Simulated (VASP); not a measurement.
# Si9Ge7 (Cm) in VASP: notebook

Runs on Si9Ge7. Level: PBEsol. Tasks: single point.

Everything below comes from runs of VASP 6.6.1. Logs are shortened: lines on timing, memory, paths and dates and some standing lists are left out, and cuts for length are marked.

### Step 1. The cell of the first run

The structure is monoclinic, space group Cm (No. 8). The conventional cell has a = 13.487 Å, b = 7.785 Å, c = 6.431 Å, α = 90.00°, β = 90.01°, γ = 90.00°. Si (site symmetry 1) has 1 Si at 2.36 Å and 3 Ge at 2.39 to 2.40 Å within 3.1 Å. Within 3.1 Å of Si (site symmetry m) lie 2 Si at 2.37 Å and 2 Ge at 2.40 to 2.41 Å. Within 3.1 Å of Si (site symmetry m) lie 3 Si at 2.37 to 2.38 Å and 1 Ge at 2.41 Å. Si (site symmetry 1) has 2 Si at 2.35 to 2.37 Å and 2 Ge at 2.38 to 2.40 Å within 3.1 Å. Within 3.1 Å of Si (site symmetry m) lie 3 Si at 2.35 to 2.38 Å and 1 Ge at 2.39 Å. Si (site symmetry 1) has 4 Si at 2.36 to 2.37 Å within 3.1 Å. Within 3.2 Å of Ge (site symmetry m) lie 1 Si at 2.39 Å and 3 Ge at 2.43 to 2.46 Å. Ge (site symmetry m) has 4 Ge at 2.42 to 2.45 Å within 3.2 Å.

### Step 2. Single point, PBEsol

The input, INCAR:

```
SYSTEM = Si9Ge7
PREC = Accurate
ENCUT = 520
EDIFF = 1E-6
ISMEAR = 0
SIGMA = 0.01
LREAL = Auto
LASPH = .TRUE.
NELM = 100
ALGO = Normal
ISIF = 2
LWAVE = .FALSE.
LCHARG = .FALSE.
GGA = PS
NBANDS = 81
```

The input, KPOINTS:

```
Automatic mesh
0
G
  2 2 2
  0 0 0
```

The input, POSCAR:

```
Si9Ge7
1.0
   -0.0004036824     -0.0002330661     -6.4311144909
   -3.8934887153     -6.7428233226     -0.0004890628
   -3.8927119330      6.7423748414      0.0000000000
Si Ge
9 7
Direct
    0.9397841031      0.1610086507      0.8307190363
    0.9397841031      0.1610086507      0.3302896144
    0.9404664558      0.6724096830      0.8362048415
    0.9333973833      0.6723901892      0.3361950946
    0.4328052954      0.8305956522      0.1685355275
    0.4328052954      0.8305956522      0.6620601247
    0.5639338506      0.6724225869      0.3362112934
    0.0637391489      0.8322183617      0.1670365725
    0.0637391489      0.8322183617      0.6651817892
    0.4390448341      0.3382958373      0.1691479187
    0.4386007857      0.3340414045      0.6670207022
    0.5660704647      0.1604087696      0.8304311421
    0.5660704647      0.1604087696      0.3299776274
    0.5650913499      0.6731330153      0.8365665077
    0.0571672698      0.3350732278      0.1675366139
    0.0575000468      0.3337711876      0.6668855938
```

Potentials or basis: VASP PAW PBE potentials, release 64 (Si, Ge_d).

Command:

```
$ cat potpaw_PBE.64/Si/POTCAR potpaw_PBE.64/Ge_d/POTCAR > POTCAR
$ mpirun -np 1 vasp_std > vasp.out
```

OUTCAR:

```text
SYSTEM = Si9Ge7
   PREC = Accurate
   ENCUT = 520
   EDIFF = 1E-6
   ISMEAR = 0
   LREAL = Auto
   LASPH = .TRUE.
   NELM = 100
   ISIF = 2
   GGA = PS

 ion  position               nearest neighbor table
   1  0.940  0.161  0.831-   9 2.36  16 2.39  15 2.39  12 2.40
   2  0.940  0.161  0.330-   8 2.36  16 2.39  15 2.39  13 2.40
   3  0.940  0.672  0.836-   9 2.37   8 2.37  16 2.40  14 2.41
   4  0.933  0.672  0.336-   8 2.37   9 2.37   7 2.38  15 2.41
   5  0.433  0.831  0.169-   7 2.35   8 2.37  13 2.38  14 2.40
   6  0.433  0.831  0.662-   7 2.35   9 2.37  12 2.38  14 2.40
[... 8 lines left out ...]
  15  0.057  0.335  0.168-   2 2.39   1 2.39   4 2.41  10 2.46
  16  0.058  0.334  0.667-   1 2.39   2 2.39   3 2.40  11 2.45

  LATTYP: Found a base centered monoclinic cell.
 ALAT       =    13.4865436346
 B/A-ratio  =     0.5772734714
 C/A-ratio  =     0.4768541653
 COS(beta)  =    -0.0001450068

  Lattice vectors:

 A1 = (   3.8934887153,   6.7428233226,   0.0004890628)
 A2 = (   7.7862006483,   0.0004484812,   0.0004890628)
 A3 = (  -0.0004036824,  -0.0002330661,  -6.4311144909)

Analysis of symmetry for initial positions (statically):
=====================================================================
 Subroutine PRICEL returns:
 Original cell was already a primitive cell.

 Routine SETGRP: Setting up the symmetry group for a
 base centered monoclinic supercell.

 Subroutine GETGRP returns: Found  2 space group operations
 (whereof  2 operations were pure point group operations)
 out of a pool of  4 trial point group operations.

The static configuration has the point symmetry C_1h.

Analysis of symmetry for dynamics (positions and initial velocities):
=====================================================================
 Subroutine PRICEL returns:
 Original cell was already a primitive cell.

 Routine SETGRP: Setting up the symmetry group for a
 base centered monoclinic supercell.

 Subroutine GETGRP returns: Found  2 space group operations
 (whereof  2 operations were pure point group operations)
 out of a pool of  4 trial point group operations.

The dynamic configuration has the point symmetry C_1h.

 Subroutine INISYM returns: Found  2 space group operations
 (whereof  2 operations are pure point group operations),
 and found     1 'primitive' translations

----------------------------------------------------------------------------------------

                                     Primitive cell

  volume of cell :     337.6286

  direct lattice vectors                    reciprocal lattice vectors
    -0.000403682 -0.000233066 -6.431114491     0.000009766  0.000005639 -0.155494045
    -3.893488715 -6.742823323 -0.000489063    -0.128428074 -0.074147983  0.000010749
    -3.892711933  6.742374841  0.000000000    -0.128436616  0.074162779  0.000005374

  length of vectors
     6.431114508  7.786200677  7.785423861     0.155494045  0.148295966  0.148310762

  position of ions in fractional coordinates (direct lattice)
     0.939784103  0.161008651  0.830719036
     0.939784103  0.161008651  0.330289614
     0.940466456  0.672409683  0.836204841
     0.933397383  0.672390189  0.336195095
     0.432805295  0.830595652  0.168535527
     0.432805295  0.830595652  0.662060125
[... 8 lines left out ...]
     0.057167270  0.335073228  0.167536614
     0.057500047  0.333771188  0.666885594

  ion indices of the primitive-cell ions
   primitive index   ion index
                 1           1
                 2           2
                 3           3
                 4           4
                 5           5
                 6           6
[... 8 lines left out ...]
                15          15
                16          16

----------------------------------------------------------------------------------------

 KPOINTS: Automatic mesh

Automatic generation of k-mesh.
 Grid dimensions read from file:
 generate k-points for:    2    2    2

 Generating k-lattice:

  Cartesian coordinates                     Fractional coordinates (reciprocal lattice)
     0.000004883  0.000002819 -0.077747022     0.500000000  0.000000000 -0.000000000
    -0.064214037 -0.037073992  0.000005374     0.000000000  0.500000000  0.000000000
    -0.064218308  0.037081389  0.000002687    -0.000000000 -0.000000000  0.500000000

  Length of vectors
     0.077747023  0.074147983  0.074155381

  Shift w.r.t. Gamma in fractional coordinates (k-lattice)
     0.000000000  0.000000000  0.000000000

 Subroutine IBZKPT returns following result:
 ===========================================

 Found      6 irreducible k-points:

 Following reciprocal coordinates:
            Coordinates               Weight
  0.000000  0.000000  0.000000      1.000000
  0.500000 -0.000000 -0.000000      1.000000
  0.000000  0.500000  0.000000      1.000000
  0.500000  0.500000  0.000000      1.000000
  0.000000 -0.000000  0.500000      2.000000
  0.500000 -0.000000  0.500000      2.000000
   k-points           NKPTS =      6   k-points in BZ     NKDIM =      6   number of bands    NBANDS=     81
   number of dos      NEDOS =    301   number of ions     NIONS =     16
   total plane-waves  NPLWV = 172800
   dimension x,y,z NGX =    48 NGY =   60 NGZ =   60
   dimension x,y,z NGXF=    96 NGYF=  120 NGZF=  120
   ions per type =               9   7
   NGX,Y,Z   is equivalent  to a cutoff of  12.41, 12.81, 12.81 a.u.
   NGXF,Y,Z  is equivalent  to a cutoff of  24.82, 25.62, 25.62 a.u.
 SYSTEM =  Si9Ge7
   PREC   = accura    normal or accurate (medium, high low for compatibility)
   ISTART =      0    job   : 0-new  1-cont  2-samecut
   ICHARG =      2    charge: 1-file 2-atom 10-const
   ISPIN  =      1    spin polarized calculation?
   LNONCOLLINEAR =      F non collinear calculations
   LSORBIT =      F    spin-orbit coupling
   LASPH  =      T    aspherical Exc in radial PAW
   ENCUT  =  520.0 eV  38.22 Ry    6.18 a.u.  11.96 14.48 14.48*2*pi/ulx,y,z
   NELM   =    100;   NELMIN=  2; NELMDL= -5     # of ELM steps
   EDIFF  = 0.1E-05   stopping-criterion for ELM
   LREAL  =      T    real-space projection
   EDIFFG = 0.1E-04   stopping-criterion for IOM
   NSW    =      0    number of steps for IOM
   IBRION =     -1    ionic relax: 0-MD 1-quasi-New 2-CG
   NFREE  =      0    steps in history (QN), initial steepest desc. (CG)
   ISIF   =      2    stress and relaxation
   ISYM   =      2    0-nonsym 1-usesym 2-fastsym
   POTIM  = 0.5000    time-step for ionic-motion
   TEBEG  =    0.0;   TEEND  =   0.0 temperature during run
   PSTRESS=    0.0 pullay stress
   NELECT =     134.0000    total number of electrons
   NUPDOWN=      -1.0000    fix difference up-down
   EMIN   =  10.00;   EMAX   =-10.00  energy-range for DOS
   EFERMI =   0.00;   METHOD = LEGACY
   ISMEAR =     0;   SIGMA  =   0.01  broadening in eV -4-tet -1-fermi 0-gaus
   EFERMI_NEDOS =   21; number of points for ismear=-14 and -15
   IALGO  =     38    algorithm
   IMIX   =      4    mixing-type and parameters
     AMIX     =   0.40;   BMIX     =  1.00
     AMIX_MAG =   1.60;   BMIX_MAG =  1.00
  volume/ion in A,a.u.               =      21.10       142.40
  Fermi-wavevector in a.u.,A,eV,Ry     =   1.203086  2.273503 19.693292  1.447416
  Thomas-Fermi vector in A             =   2.338849
   LORBIT       =      0    0 simple, 1 ext, 2 COOP (PROOUT), +10 PAW based schemes
   GGA     = PS    functional components
   LHFCALC =     F    Hartree Fock is set to
   AEXX    =    0.0000 exact exchange contribution
   IVDW    =     0    specifies the selected vdW correction
   LEPSILON=     F    determine dielectric tensor
   LRPA    =     F    only Hartree local field effects (RPA)
 non-spin polarized calculation
 Gauss-broadening in eV      SIGMA  =   0.01
  energy-cutoff  :      520.00
  volume of cell :      337.63
 maximum number of plane-waves:      9137
 NGX is ok and might be reduce to    48
   NGX = 23   NGY = 29   NGZ = 29

 number of electron     134.0000011 magnetization

 Free energy of the ion-electron system (eV)
  ---------------------------------------------------
  ext. energy  EPLUGINS =         0.00000000
  ---------------------------------------------------
  free energy    TOTEN  =       -85.09352836 eV

  energy without entropy =      -85.09352835  energy(sigma->0) =      -85.09352836

 E-fermi :   5.7177     XC(G=0):  -9.8246

 val. band max:        5.6833451539   @ k =   0.0000   0.0000   0.0000
 cond. band min:       5.7519923644   @ k =   0.0000   0.0000   0.0000
 fundamental gap:      0.0686472105
 Fermi energy:         5.7176686445

 k-point     1 :       0.0000    0.0000    0.0000
  band No.  band energies     occupation
      1     -19.0717      2.00000
      2     -19.0635      2.00000
      3     -19.0620      2.00000
      4     -19.0488      2.00000
      5     -19.0293      2.00000
      6     -18.9902      2.00000
[... 71 lines left out ...]
     78       8.2450      0.00000
     79       8.4858      0.00000

 k-point     2 :       0.5000   -0.0000   -0.0000
  band No.  band energies     occupation
      1     -19.0690      2.00000
      2     -19.0636      2.00000
      3     -19.0600      2.00000
      4     -19.0483      2.00000
      5     -19.0302      2.00000
      6     -18.9900      2.00000
[... 71 lines left out ...]
     78       7.1962      0.00000
     79       7.4599      0.00000

 k-point     3 :       0.0000    0.5000    0.0000
  band No.  band energies     occupation
      1     -19.0716      2.00000
      2     -19.0637      2.00000
      3     -19.0621      2.00000
      4     -19.0499      2.00000
      5     -19.0293      2.00000
      6     -18.9900      2.00000
[... 71 lines left out ...]
     78       9.1121      0.00000
     79       9.2855      0.00000

 k-point     4 :       0.5000    0.5000    0.0000
  band No.  band energies     occupation
      1     -19.0691      2.00000
      2     -19.0638      2.00000
      3     -19.0602      2.00000
      4     -19.0492      2.00000
      5     -19.0302      2.00000
      6     -18.9898      2.00000
[... 71 lines left out ...]
     78       9.1034      0.00000
     79       9.3626      0.00000

 k-point     5 :       0.0000   -0.0000    0.5000
  band No.  band energies     occupation
      1     -19.0738      2.00000
      2     -19.0729      2.00000
      3     -19.0607      2.00000
      4     -19.0449      2.00000
      5     -19.0345      2.00000
      6     -18.9836      2.00000
[... 71 lines left out ...]
     78       9.1913      0.00000
     79       9.2269      0.00000

 k-point     6 :       0.5000   -0.0000    0.5000
  band No.  band energies     occupation
      1     -19.0723      2.00000
      2     -19.0715      2.00000
      3     -19.0597      2.00000
      4     -19.0440      2.00000
      5     -19.0348      2.00000
      6     -18.9835      2.00000
[... 71 lines left out ...]
     78       9.0136      0.00000
     79       9.1338      0.00000
 [bands above 79 left out]

------------------------ aborting loop because EDIFF is reached ----------------------------------------

  FORCE on cell =-STRESS in cart. coord.  units (eV):
  Direction    XX          YY          ZZ          XY          YZ          ZX
  --------------------------------------------------------------------------------------
  -------------------------------------------------------------------------------------
  Total        1.6052437      1.6351797     -1.6908229     -0.0259254     -0.0120515     -0.0208739
  in kB        7.6174986      7.7595565     -8.0236048     -0.1230258     -0.0571892     -0.0990545
  external PRESSURE =       2.4511501 kB  Pullay stress =       0.0000000 kB

 VOLUME and BASIS-vectors are now :
 -----------------------------------------------------------------------------
  energy-cutoff  :      520.00
  volume of cell :      337.63
      direct lattice vectors                 reciprocal lattice vectors
    -0.000403682 -0.000233066 -6.431114491     0.000009766  0.000005639 -0.155494045
    -3.893488715 -6.742823323 -0.000489063    -0.128428074 -0.074147983  0.000010749
    -3.892711933  6.742374841  0.000000000    -0.128436616  0.074162779  0.000005374

 POSITION                                       TOTAL-FORCE (eV/Angst)
 -----------------------------------------------------------------------------------
     -3.86101      4.51515     -6.04394        -0.047876     -0.001772     -0.070481
     -1.91299      1.14106     -6.04394        -0.025473     -0.040575     -0.070481
     -5.87350      1.10385     -6.04858         0.037003      0.021363     -0.038585
     -3.92703     -2.26727     -6.00311         0.021788      0.012579     -0.028873
     -3.89015     -4.46433     -2.78383        -0.010169     -0.004234     -0.043093
     -5.81130     -1.13680     -2.78383        -0.008751     -0.006690     -0.043093
[... 8 lines left out ...]
     -1.95680     -1.12976     -0.36781         0.026015      0.015020      0.058165
     -3.89555      2.24582     -0.36995         0.018660      0.010773      0.079200
 -----------------------------------------------------------------------------------
    total drift:                               -0.000981     -0.000568      0.002815

  FREE ENERGIE OF THE ION-ELECTRON SYSTEM (eV)
  ---------------------------------------------------
  free  energy   TOTEN  =       -85.0935283638 eV

  energy  without entropy=      -85.0935283530  energy(sigma->0) =      -85.09352836
```

Wall time 6 min (1 thread of Intel Xeon 8259CL, shared host); peak memory 0.45 GiB.

Results:

* Free energy: -85.0935 eV
* Pressure: 0.2 GPa
* Largest force: 0.099 eV/Å
* Band gap on the k mesh: 0.07 eV

Forces in eV/Å, atoms in the order of the input:
```
Si  -0.048 -0.002 -0.070
Si  -0.025 -0.041 -0.070
Si   0.037  0.021 -0.039
Si   0.022  0.013 -0.029
Si  -0.010 -0.004 -0.043
Si  -0.009 -0.007 -0.043
Si   0.059  0.034  0.041
Si  -0.002 -0.040  0.035
Si  -0.035  0.019  0.035
Ge   0.021  0.012 -0.069
Ge   0.005  0.003 -0.070
Ge  -0.032 -0.062  0.070
Ge  -0.069  0.003  0.070
Ge   0.043  0.025  0.045
Ge   0.026  0.015  0.058
Ge   0.019  0.011  0.079
```

Stress tensor (GPa, compression positive):
```
 0.76 -0.01 -0.01
-0.01  0.78 -0.01
-0.01 -0.01 -0.80
```

Caveat: the k points lie up to 0.49 Å⁻¹ apart; semilocal functionals underestimate gaps, and a narrow one can read as zero; the PAW data sets were made with another functional, which shifts forces and pressure a little.

[end of part 1 of 2]
